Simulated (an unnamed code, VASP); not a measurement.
## LiP2: VASP beside the unnamed code

```
Li P
1.0
     4.73340    0.00000    0.00000
    -2.36670    4.09925    0.00000
     0.00000    0.00000    7.81323
Li P
3 6
Direct
  0.00025 0.00000 0.33333
  0.00000 0.00025 0.66667
  0.99975 0.99975 0.00000
  0.49972 0.49972 0.14126
  0.50028 0.00000 0.47459
  0.00000 0.50028 0.80792
  0.49972 0.49972 0.85874
  0.00000 0.50028 0.52541
  0.50028 0.00000 0.19208
```

Alike in both runs: functional PBE; k mesh 6 × 6 × 4; occupations gaussian, width 0.1 eV; no spin polarisation.

The unnamed code relaxed the structure, and its values are those at the end. VASP's run is a single point on that final structure, the one shown.

```csv
,VASP,unnamed code
version,VASP 6.6.1,unnamed code
potentials or method,"VASP PAW PBE potentials, release 64 (Li_sv, P)","scalar-relativistic, plane waves, PAW"
plane-wave cutoff (eV),520,420
valence electrons in the cell,39,39
```

|  | VASP | unnamed code | unnamed code less VASP |
| --- | --- | --- | --- |
| gap on the k mesh at the Fermi level (eV) | none | none | - |
| rms of the force components (eV/Å) | 0.023 | 0.006 | -0.0168 |

A gap of «none» marks a metal or a gap that the smearing closes.

Noted on VASP's run: the cutoff is under 1.25 times that of the potentials, so the pressure is a little rough.

How long it took:

- unnamed code: 6.0 min of wall time on 1 thread of an Arm Neoverse V1, started by `dft run input.yaml --threads 1 --pin off --max-ram 2560MiB --backend cpu --events-out ev --progress --plain --runs-dir out`.

Each time is that of a single run on a shared host, so it is rough. The unnamed code's time covers its whole relaxation, of 26 steps. The unnamed code was a development build.
